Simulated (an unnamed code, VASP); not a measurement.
## Two plane-wave programs on TePt

The input INCAR:

```
ALGO     = Normal         # electronic algorithm
DIPOL    = 0.5 0.5 0.409
EDIFF    = 1E-6           # SCF threshold, eV
ENCUT    = 400            # plane-wave cutoff, eV
GGA      = PE             # functional
GGA_COMPAT= False        
IDIPOL   = 3            
ISIF     = 2              # what is computed and relaxed
ISMEAR   = 0              # smearing method
IVDW     = 12             # dispersion correction
LASPH    = True           # aspherical terms in the spheres
LCHARG   = False          # write CHGCAR
LDIPOL   = True         
LREAL    = False          # projectors in reciprocal space
LWAVE    = False          # write WAVECAR
NBANDS   = 42             # bands
NELM     = 120            # most SCF steps
NELMDL   = -8           
PREC     = Accurate       # precision mode
SIGMA    = 0.1            # smearing width, eV
```

KPOINTS

```
k-points
0
Gamma
  9 9 1
```

POSCAR

```
TePt
1.0
    3.9425953958      0.0000000000      0.0000000000
   -1.9712976979      3.4143877696      0.0000000000
    0.0000000000      0.0000000000     25.5723228354
Te Pt
4 4
Direct
    0.0000000000      0.0000000000      0.1759714997
    0.0000000000      0.0000000000      0.3338046947
    0.1666666667      0.6666666667      0.4835759934
    0.1666666667      0.6666666667      0.6414091884
    0.6666666667      0.3333333333      0.2255944503
    0.3333333333      0.6666666667      0.2841817441
   -0.5000000000      0.3333333333      0.5331989440
   -0.1666666667      0.0000000000      0.5917862378
```

Input for the unnamed code:

```yaml
crystal:
  lattice:
    - [3.9425953958, 0.0, 0.0]
    - [-1.9712976979, 3.4143877696, 0.0]
    - [0.0, 0.0, 25.5723228354]
  atoms:
    - { symbol: Te, position: [0.0, 0.0, 0.1759714997] }
    - { symbol: Pt, position: [0.6666666667, 0.3333333333, 0.2255944503] }
    - { symbol: Pt, position: [0.3333333333, 0.6666666667, 0.2841817441] }
    - { symbol: Te, position: [0.0, 0.0, 0.3338046947] }
    - { symbol: Te, position: [0.1666666667, 0.6666666667, 0.4835759934] }
    - { symbol: Pt, position: [-0.5, 0.3333333333, 0.533198944] }
    - { symbol: Pt, position: [-0.1666666667, 0.0, 0.5917862378] }
    - { symbol: Te, position: [0.1666666667, 0.6666666667, 0.6414091884] }
basis:
  ecutwfc: 420
kpoints:
  mp_grid: { grid: [9, 9, 1] }
hamiltonian:
  xc: pbe
  pseudopotentials: { kind: paw, paw: { folder: soft_1 } }
  dispersion: d3bj
scf:
  occupations: { method: gaussian, width: 0.1 }
output:
  forces: true
  eigenvalues: true
efield:
  axis: 3
  dipole_correction: true
  ramp_width: 0.04
```

Alike in both runs: task single point; functional PBE; dispersion D3(BJ); k mesh 9 × 9 × 1; occupations gaussian, width 0.1 eV; no spin polarisation.

```csv
,VASP,unnamed code
version,VASP 6.6.1,unnamed code
potentials or method,"VASP PAW PBE potentials, release 64 (Te, Pt)","scalar-relativistic, plane waves, PAW"
plane-wave cutoff (eV),400,420
valence electrons in the cell,64,136
```

|  | VASP | unnamed code | unnamed code less VASP |
| --- | --- | --- | --- |
| gap on the k mesh at the Fermi level (eV) | none | none | - |
| rms of the force components (eV/Å) | 0.066 | 0.072 | +0.0054 |

A gap of «none» marks a metal or a gap that the smearing closes. VASP's potentials hold 64 valence electrons a cell and the unnamed code's 136, so a difference there can come from the potentials and not from the codes.

Spin-orbit coupling is off throughout.

How long it took:

- unnamed code: 25 s of wall time on 4 threads of an Arm Neoverse V2, started by `dft run input.yaml --threads 4 --pin off --max-ram 12288MiB --backend cpu --events-out ev --progress --plain --runs-dir out`.

Each run was timed once on a shared host, so it is rough. A run may also have computed things that aren't shown. The unnamed code was a development build. These times show the scale of the cost.
